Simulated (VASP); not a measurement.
Here is a VASP 6.6.1 calculation.

The input INCAR:

```
SYSTEM = InSe2
PREC     = Accurate       ! precision mode
ENCUT    = 500            ! plane-wave cutoff, eV
EDIFF    = 1E-6           ! SCF threshold, eV
ISMEAR   = 0              ! smearing method
SIGMA    = 0.15           ! smearing width, eV
LREAL    = .FALSE.        ! projectors in reciprocal space
LASPH    = .TRUE.         ! aspherical terms in the spheres
NELM     = 120            ! most SCF steps
ALGO     = Normal         ! electronic algorithm
ISIF     = 2              ! what is computed and relaxed
LWAVE    = .FALSE.        ! write WAVECAR
LCHARG   = .FALSE.        ! write CHGCAR
GGA      = PS             ! functional
NBANDS   = 34             ! bands
GGA_COMPAT= .FALSE.
```

The input KPOINTS:

```
Automatic mesh
0
G
  10 10 4
  0 0 0
```

Contents of POSCAR:

```
InSe2
1.0
    3.8326248902      0.0000000000      0.0000000000
    0.0000000000      3.8326248902      0.0000000000
    0.0000000000      0.0000000000      9.3391386540
In Se
2 4
Direct
    0.0552532584      0.5000000000      0.7051305665
    0.5552532584      0.0000000000      0.2948694335
    0.0449063814      0.5000000000      0.3669976376
    0.5449063814      0.0000000000      0.6330023624
   -0.1252405372      0.0000000000      0.0077094904
    0.3747594628      0.5000000000     -0.0077094904
```

Potentials or basis: VASP PAW PBE potentials, release 64 (In_d, Se).

Run with:

```console
$ cat potpaw_PBE.64/In_d/POTCAR potpaw_PBE.64/Se/POTCAR > POTCAR
$ mpirun -np 1 vasp_std > vasp.out
```

(1) Estimate the pressure.

(2) Estimate the band gap on the k mesh.

(3) Predict the largest force.

Results:

(1) 0.7 GPa.

(2) zero (bands 25 and 26 overlap by 1.96 eV).

(3) 0.223 eV/Å.

Caveat: the cell differs from its parent crystal (atoms displaced along several vibrational modes); the PAW data sets were made with another functional, which shifts forces and pressure a little; spin-orbit coupling is left out, which moves the levels of the heavy elements.

The PBEsol single point behind this (6 atoms in its input) took 12 min of wall time on one MPI rank of virtual AMD Turin. The host was shared, so the time is rough.
